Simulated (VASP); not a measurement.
# TiO2 (I4_1/amd) in VASP: single point with PBE

Aim: the single point of TiO2 with PBE.

Program: VASP 6.6.1. These are calculated values, not measurements. Logs are shortened: lines on timing, memory, paths and dates and some standing lists are left out, and cuts for length are marked.

### 1 The cell of the first run

Symmetry: I4_1/amd, No. 141, tetragonal system. Conventional cell: a = 3.784 Å, b = 3.784 Å, c = 9.515 Å, α = 90.00°, β = 90.00°, γ = 90.00°. Ti (site symmetry -4m2) has 6 O at 1.93 to 1.98 Å within 2.6 Å. O (site symmetry 2mm) has 3 Ti at 1.93 to 1.98 Å and 2 O at 2.47 Å within 2.6 Å.

### 2 Single point, PBE

The input, INCAR:

```
  PREC = Accurate
  ENCUT = 600
  EDIFF = 1E-6
  ISMEAR = 0
  SIGMA = 0.01
  LREAL = F
  LASPH = T
  NELM = 120
  ALGO = Normal
  ISIF = 2
  LWAVE = F
  LCHARG = T
  GGA = PE
  LELF = T
  LVHAR = T
  NBANDS = 33
  GGA_COMPAT = F
```

The input, KPOINTS:

```
regular mesh
0
Gamma
  3 3 4
```

The input, POSCAR:

```
TiO2
1.0
   -1.8921000000      1.8921000000      4.7573000000
    1.8921000000     -1.8921000000      4.7573000000
    1.8921000000      1.8921000000     -4.7573000000
Ti O
2 4
Direct
    0.0000000000      0.0000000000      0.0000000000
    0.7500000000      0.2500000000      0.5000000000
    0.2081000000      0.2081000000      0.0000000000
    0.9581000000      0.4581000000      0.5000000000
    0.5419000000      0.0419000000      0.5000000000
    0.7919000000      0.7919000000      0.0000000000
```

Potentials or basis: VASP PAW PBE potentials, release 64 (Ti_sv, O).

Command:

```
$ cat potpaw_PBE.64/Ti_sv/POTCAR potpaw_PBE.64/O/POTCAR > POTCAR
$ mpirun -np 1 vasp_std > vasp.out
```

OUTCAR:

```text
PREC = Accurate
   ENCUT = 600
   EDIFF = 1E-6
   ISMEAR = 0
   LREAL = F
   LASPH = T
   NELM = 120
   ISIF = 2
   GGA = PE

 ion  position               nearest neighbor table
   1  0.000  0.000  0.000-   5 1.93   4 1.93   5 1.93   4 1.93   3 1.98   6 1.98
   2  0.750  0.250  0.500-   6 1.93   3 1.93   6 1.93   3 1.93   4 1.98   5 1.98
   3  0.208  0.208  0.000-   2 1.93   2 1.93   1 1.98
   4  0.958  0.458  0.500-   1 1.93   1 1.93   2 1.98
   5  0.542  0.042  0.500-   1 1.93   1 1.93   2 1.98
   6  0.792  0.792  0.000-   2 1.93   2 1.93   1 1.98

  LATTYP: Found a body centered tetragonal cell.
 ALAT       =     3.7842000000
 C/A-ratio  =     2.5142962846

  Lattice vectors:

 A1 = (  -1.8921000000,   1.8921000000,   4.7573000000)
 A2 = (   1.8921000000,  -1.8921000000,   4.7573000000)
 A3 = (   1.8921000000,   1.8921000000,  -4.7573000000)

Analysis of symmetry for initial positions (statically):
=====================================================================
 Subroutine PRICEL returns:
 Original cell was already a primitive cell.

 Routine SETGRP: Setting up the symmetry group for a
 body centered tetragonal supercell.

 Subroutine GETGRP returns: Found 16 space group operations
 (whereof  8 operations were pure point group operations)
 out of a pool of 16 trial point group operations.

The static configuration has the point symmetry D_2d.
 The point group associated with its full space group is D_4h.

Analysis of symmetry for dynamics (positions and initial velocities):
=====================================================================
 Subroutine PRICEL returns:
 Original cell was already a primitive cell.

 Routine SETGRP: Setting up the symmetry group for a
 body centered tetragonal supercell.

 Subroutine GETGRP returns: Found 16 space group operations
 (whereof  8 operations were pure point group operations)
 out of a pool of 16 trial point group operations.

The dynamic configuration has the point symmetry D_2d.
 The point group associated with its full space group is D_4h.

 Subroutine INISYM returns: Found 16 space group operations
 (whereof  8 operations are pure point group operations),
 and found     1 'primitive' translations

----------------------------------------------------------------------------------------

                                     Primitive cell

  volume of cell :      68.1253

  direct lattice vectors                    reciprocal lattice vectors
    -1.892100000  1.892100000  4.757300000     0.000000000  0.264256646  0.105101633
     1.892100000 -1.892100000  4.757300000     0.264256646  0.000000000  0.105101633
     1.892100000  1.892100000 -4.757300000     0.264256646  0.264256646  0.000000000

  length of vectors
     5.458203744  5.458203744  5.458203744     0.284390450  0.284390450  0.373715333

  position of ions in fractional coordinates (direct lattice)
     0.000000000  0.000000000  0.000000000
     0.750000000  0.250000000  0.500000000
     0.208100000  0.208100000  0.000000000
     0.958100000  0.458100000  0.500000000
     0.541900000  0.041900000  0.500000000
     0.791900000  0.791900000  0.000000000

  ion indices of the primitive-cell ions
   primitive index   ion index
                 1           1
                 2           2
                 3           3
                 4           4
                 5           5
                 6           6

----------------------------------------------------------------------------------------

 KPOINTS: regular mesh

Automatic generation of k-mesh.
 Grid dimensions read from file:
 generate k-points for:    3    3    4

 Generating k-lattice:

  Cartesian coordinates                     Fractional coordinates (reciprocal lattice)
     0.000000000  0.088085549  0.035033878     0.333333333  0.000000000 -0.000000000
     0.088085549  0.000000000  0.035033878     0.000000000  0.333333333 -0.000000000
     0.066064162  0.066064162  0.000000000     0.000000000  0.000000000  0.250000000

  Length of vectors
     0.094796817  0.094796817  0.093428833

  Shift w.r.t. Gamma in fractional coordinates (k-lattice)
     0.000000000  0.000000000  0.000000000

 -----------------------------------------------------------------------------
|                                                                             |
|           W    W    AA    RRRRR   N    N  II  N    N   GGGG   !!!           |
|           W    W   A  A   R    R  NN   N  II  NN   N  G    G  !!!           |
|           W    W  A    A  R    R  N N  N  II  N N  N  G       !!!           |
|           W WW W  AAAAAA  RRRRR   N  N N  II  N  N N  G  GGG   !            |
|           WW  WW  A    A  R   R   N   NN  II  N   NN  G    G                |
|           W    W  A    A  R    R  N    N  II  N    N   GGGG   !!!           |
|                                                                             |
|     Your reciprocal lattice and k-lattice belong to different lattice       |
|     classes:                                                                |
|                                                                             |
|        The reciprocal lattice is body-centered tetragonal,                  |
|        whereas your k-lattice is base-centered monoclinic.                  |
|                                                                             |
|     Results are often still useful ...                                      |
|                                                                             |
 -----------------------------------------------------------------------------

 WARNING: IBZKPT: internal override: KBLOWUP is changed to .FALSE.
      ... skipping the blow-up phase ...

 Subroutine IBZKPT returns following result:
 ===========================================

 Found     14 irreducible k-points:

 Following reciprocal coordinates:
            Coordinates               Weight
  0.000000  0.000000  0.000000      1.000000
  0.333333  0.000000 -0.000000      4.000000
  0.333333  0.333333 -0.000000      2.000000
 -0.333333  0.333333  0.000000      2.000000
  0.000000  0.000000  0.250000      2.000000
  0.333333  0.000000  0.250000      4.000000
 -0.333333 -0.000000  0.250000      4.000000
  0.333333  0.333333  0.250000      2.000000
 -0.333333  0.333333  0.250000      4.000000
 -0.333333 -0.333333  0.250000      2.000000
  0.000000  0.000000  0.500000      1.000000
  0.333333  0.000000  0.500000      4.000000
  0.333333  0.333333  0.500000      2.000000
 -0.333333  0.333333  0.500000      2.000000
   k-points           NKPTS =     14   k-points in BZ     NKDIM =     14   number of bands    NBANDS=     33
   number of dos      NEDOS =    301   number of ions     NIONS =      6
   total plane-waves  NPLWV = 110592
   dimension x,y,z NGX =    48 NGY =   48 NGZ =   48
   dimension x,y,z NGXF=    96 NGYF=   96 NGZF=   96
   ions per type =               2   4
   NGX,Y,Z   is equivalent  to a cutoff of  14.62, 14.62, 14.62 a.u.
   NGXF,Y,Z  is equivalent  to a cutoff of  29.24, 29.24, 29.24 a.u.
 SYSTEM =  unknown system
   PREC   = accura    normal or accurate (medium, high low for compatibility)
   ISTART =      0    job   : 0-new  1-cont  2-samecut
   ICHARG =      2    charge: 1-file 2-atom 10-const
   ISPIN  =      1    spin polarized calculation?
   LNONCOLLINEAR =      F non collinear calculations
   LSORBIT =      F    spin-orbit coupling
   LASPH  =      T    aspherical Exc in radial PAW
   ENCUT  =  600.0 eV  44.10 Ry    6.64 a.u.  10.90 10.90 10.90*2*pi/ulx,y,z
   NELM   =    120;   NELMIN=  2; NELMDL= -5     # of ELM steps
   EDIFF  = 0.1E-05   stopping-criterion for ELM
   LREAL  =      F    real-space projection
   EDIFFG = 0.1E-04   stopping-criterion for IOM
   NSW    =      0    number of steps for IOM
   IBRION =     -1    ionic relax: 0-MD 1-quasi-New 2-CG
   NFREE  =      0    steps in history (QN), initial steepest desc. (CG)
   ISIF   =      2    stress and relaxation
   ISYM   =      2    0-nonsym 1-usesym 2-fastsym
   POTIM  = 0.5000    time-step for ionic-motion
   TEBEG  =    0.0;   TEEND  =   0.0 temperature during run
   PSTRESS=    0.0 pullay stress
   NELECT =      48.0000    total number of electrons
   NUPDOWN=      -1.0000    fix difference up-down
   EMIN   =  10.00;   EMAX   =-10.00  energy-range for DOS
   EFERMI =   0.00;   METHOD = LEGACY
   ISMEAR =     0;   SIGMA  =   0.01  broadening in eV -4-tet -1-fermi 0-gaus
   EFERMI_NEDOS =   21; number of points for ismear=-14 and -15
   IALGO  =     38    algorithm
   IMIX   =      4    mixing-type and parameters
     AMIX     =   0.40;   BMIX     =  1.00
     AMIX_MAG =   1.60;   BMIX_MAG =  1.00
  volume/ion in A,a.u.               =      11.35        76.62
  Fermi-wavevector in a.u.,A,eV,Ry     =   1.456752  2.752862 28.873289  2.122127
  Thomas-Fermi vector in A             =   2.573634
   LORBIT       =      0    0 simple, 1 ext, 2 COOP (PROOUT), +10 PAW based schemes
   GGA     = PE    functional components
   LHFCALC =     F    Hartree Fock is set to
   AEXX    =    0.0000 exact exchange contribution
   IVDW    =     0    specifies the selected vdW correction
   LEPSILON=     F    determine dielectric tensor
   LRPA    =     F    only Hartree local field effects (RPA)
 non-spin polarized calculation
 Gauss-broadening in eV      SIGMA  =   0.01
  energy-cutoff  :      600.00
  volume of cell :       68.13
 maximum number of plane-waves:      2299
 NGX is ok and might be reduce to    48

 number of electron      47.9999997 magnetization

 Free energy of the ion-electron system (eV)
  ---------------------------------------------------
  ext. energy  EPLUGINS =         0.00000000
  ---------------------------------------------------
  free energy    TOTEN  =       -53.83556779 eV

  energy without entropy =      -53.83556779  energy(sigma->0) =      -53.83556779

 E-fermi :   3.4148     XC(G=0): -10.7365

 val. band max:        3.3601332730   @ k =   0.0000   0.0000   0.5000
 cond. band min:       5.5032482038   @ k =   0.0000   0.0000   0.0000
 fundamental gap:      2.1431149308
 Fermi energy:         3.4148102921

 k-point     1 :       0.0000    0.0000    0.0000
  band No.  band energies     occupation
      1     -52.9950      2.00000
      2     -52.9343      2.00000
      3     -29.4619      2.00000
      4     -29.2209      2.00000
      5     -29.2209      2.00000
      6     -29.1490      2.00000
[... 25 lines left out ...]
     32       8.7026      0.00000
     33       8.7156      0.00000

 k-point     2 :       0.3333    0.0000   -0.0000
  band No.  band energies     occupation
      1     -52.9830      2.00000
      2     -52.9430      2.00000
      3     -29.4405      2.00000
      4     -29.3187      2.00000
      5     -29.2276      2.00000
      6     -29.1812      2.00000
[... 25 lines left out ...]
     32       9.3469      0.00000
     33       9.8228      0.00000

 k-point     3 :       0.3333    0.3333   -0.0000
  band No.  band energies     occupation
      1     -52.9689      2.00000
      2     -52.9537      2.00000
      3     -29.4157      2.00000
      4     -29.3769      2.00000
      5     -29.2678      2.00000
      6     -29.2312      2.00000
[... 25 lines left out ...]
     32       9.9130      0.00000
     33      10.7800      0.00000

 k-point     4 :      -0.3333    0.3333    0.0000
  band No.  band energies     occupation
      1     -52.9764      2.00000
      2     -52.9461      2.00000
      3     -29.4503      2.00000
      4     -29.3544      2.00000
      5     -29.2647      2.00000
      6     -29.2313      2.00000
[... 313 lines left out ...]
     32      10.0021      0.00000
     33      10.1856      0.00000

 k-point    13 :       0.3333    0.3333    0.5000
  band No.  band energies     occupation
      1     -52.9767      2.00000
      2     -52.9505      2.00000
      3     -29.3837      2.00000
      4     -29.2966      2.00000
      5     -29.2480      2.00000
      6     -29.1808      2.00000
[... 25 lines left out ...]
     32       9.3986      0.00000
     33       9.8055      0.00000

 k-point    14 :      -0.3333    0.3333    0.5000
  band No.  band energies     occupation
      1     -52.9636      2.00000
      2     -52.9636      2.00000
      3     -29.3269      2.00000
      4     -29.3269      2.00000
      5     -29.2272      2.00000
      6     -29.2272      2.00000
[... 25 lines left out ...]
     32       9.0991      0.00000
     33       9.9706      0.00000

------------------------ aborting loop because EDIFF is reached ----------------------------------------

  FORCE on cell =-STRESS in cart. coord.  units (eV):
  Direction    XX          YY          ZZ          XY          YZ          ZX
  --------------------------------------------------------------------------------------
  -------------------------------------------------------------------------------------
  Total        2.2093907      2.2093907      2.7930968      0.0000000      0.0000000      0.0000000
  in kB       51.9606294     51.9606294     65.6882757      0.0000000      0.0000000      0.0000000
  external PRESSURE =      56.5365115 kB  Pullay stress =       0.0000000 kB

 VOLUME and BASIS-vectors are now :
 -----------------------------------------------------------------------------
  energy-cutoff  :      600.00
  volume of cell :       68.13
      direct lattice vectors                 reciprocal lattice vectors
    -1.892100000  1.892100000  4.757300000     0.000000000  0.264256646  0.105101633
     1.892100000 -1.892100000  4.757300000     0.264256646  0.000000000  0.105101633
     1.892100000  1.892100000 -4.757300000     0.264256646  0.264256646  0.000000000

 POSITION                                       TOTAL-FORCE (eV/Angst)
 -----------------------------------------------------------------------------------
      0.00000      0.00000      0.00000        -0.000000     -0.000000     -0.000000
      0.00000      1.89210      2.37865        -0.000000     -0.000000      0.000000
      0.00000      0.00000      1.97999         0.000000     -0.000000      0.125325
      0.00000      1.89210      4.35864        -0.000000      0.000000      0.125325
      0.00000      1.89210      0.39866        -0.000000      0.000000     -0.125325
      0.00000      0.00000      7.53461         0.000000     -0.000000     -0.125325
 -----------------------------------------------------------------------------------
    total drift:                                0.000000     -0.000000     -0.000000

  FREE ENERGIE OF THE ION-ELECTRON SYSTEM (eV)
  ---------------------------------------------------
  free  energy   TOTEN  =       -53.8355677881 eV

  energy  without entropy=      -53.8355677881  energy(sigma->0) =      -53.83556779
```

Wall time 96 s (1 thread of Intel Xeon 8481C, shared host); peak memory 0.33 GiB.

What came out:

```
Free energy            : -53.8356 eV
Pressure               : 5.7 GPa
Largest force          : 0.125 eV/Å
Band gap on the k mesh : 2.14 eV (least direct gap 2.58 eV)
```

Forces in eV/Å, atoms in the order of the input:
```
Ti   0.000  0.000  0.000
Ti   0.000  0.000  0.000
O    0.000  0.000  0.125
O    0.000  0.000  0.125
O    0.000  0.000 -0.125
O    0.000  0.000 -0.125
```

Caveat: the k points lie up to 0.59 Å⁻¹ apart.
